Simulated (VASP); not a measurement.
Crystal: Tb2GeO.

```
Tb Ge O
1.0
     1.77998    1.02767    6.99318
    -1.77998    1.02767    6.99318
     0.00000   -2.05534    6.99318
Tb Ge O
2 1 1
Direct
  0.73073 0.73073 0.73073
  0.26927 0.26927 0.26927
  0.50000 0.50000 0.50000
  0.00000 0.00000 0.00000
```

The cell was built from a structure type or drawn by symmetry, and may not be a known phase.

Base run:

| Item | Value |
| --- | --- |
| Program | VASP 6.6.1 |
| Functional | PBE |
| Potentials or basis | VASP PAW PBE potentials, release 64 (Tb_3, Ge_d, O), 4f in core |
| Cutoff | 600 eV |
| k mesh | 6 × 6 × 6 |
| Occupations | gaussian, width 0.1 eV |
| Spin | no spin polarisation |

Its results: band gap on the k mesh zero (bands 19 and 20 overlap by 1.52 eV); pressure -0.2 GPa; largest force 0.153 eV/Å.

**Question.** The run is repeated on the same cell with these changes: k mesh from 6 × 6 × 6 to 4 × 4 × 4; occupations from gaussian, width 0.1 eV to gaussian, width 0.15 eV. What comes out?

**Answer.** Band gap on the k mesh zero (bands 19 and 20 overlap by 1.16 eV); pressure 0.3 GPa; largest force 0.024 eV/Å.

Caveats: some runs use coarse meshes; spin-orbit coupling is left out, which moves the levels of the heavy elements; the 4f electrons are frozen in the core, so they carry no moment and show no levels; the run has no spin polarisation.

Of two timed runs behind this (PBE single point; inputs of 4 atoms), the shorter took 55 s of wall time and the longer 2.5 min, on one MPI rank of Intel Xeon 6975P-C (Granite Rapids). Launch command: `mpirun -np 1 vasp_std > vasp.out`. The hosts were shared, so the times are rough.
